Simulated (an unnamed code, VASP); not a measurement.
**Two plane-wave programs on SiO2**

```
CELL_PARAMETERS angstrom
2.61448 0.00000 0.00000
-1.30724 2.26421 0.00000
0.00000 0.00000 19.17318
ATOMIC_POSITIONS crystal
Si 0.00000 0.00000 0.50000
O 0.33333 0.66667 0.55667
O 0.33333 0.66667 0.44333
```

Alike in both runs: functional PBE; dispersion D3(BJ); k mesh 12 × 12 × 1; occupations gaussian, width 0.05 eV; no spin polarisation.

The unnamed code relaxed the structure, and its values are those at the end. VASP's run is a single point on that final structure, the one shown.

|  | VASP | unnamed code |
| --- | --- | --- |
| version | VASP 6.6.1 | unnamed code |
| potentials or method | VASP PAW PBE potentials, release 64 (Si, O), cutoff 520 eV | scalar-relativistic, plane waves, PAW |
| valence electrons in the cell | 16 | 16 |

```csv
,VASP,unnamed code,unnamed code less VASP
gap on the k mesh at the Fermi level (eV),3.37,3.42,+0.051
rms of the force components (eV/Å),0.019,0.003,-0.0162
```

Time and hardware:

- unnamed code: 7.8 s of wall time on 1 thread of an Arm Neoverse V2, started by `dft run input.yaml --threads 1 --pin off --max-ram 2211MiB --backend cpu --events-out ev --progress --plain --runs-dir out`.

Each time is that of a single run on a shared host, so it is rough. The unnamed code's time covers its whole relaxation, of 2 steps. The unnamed code was a development build.
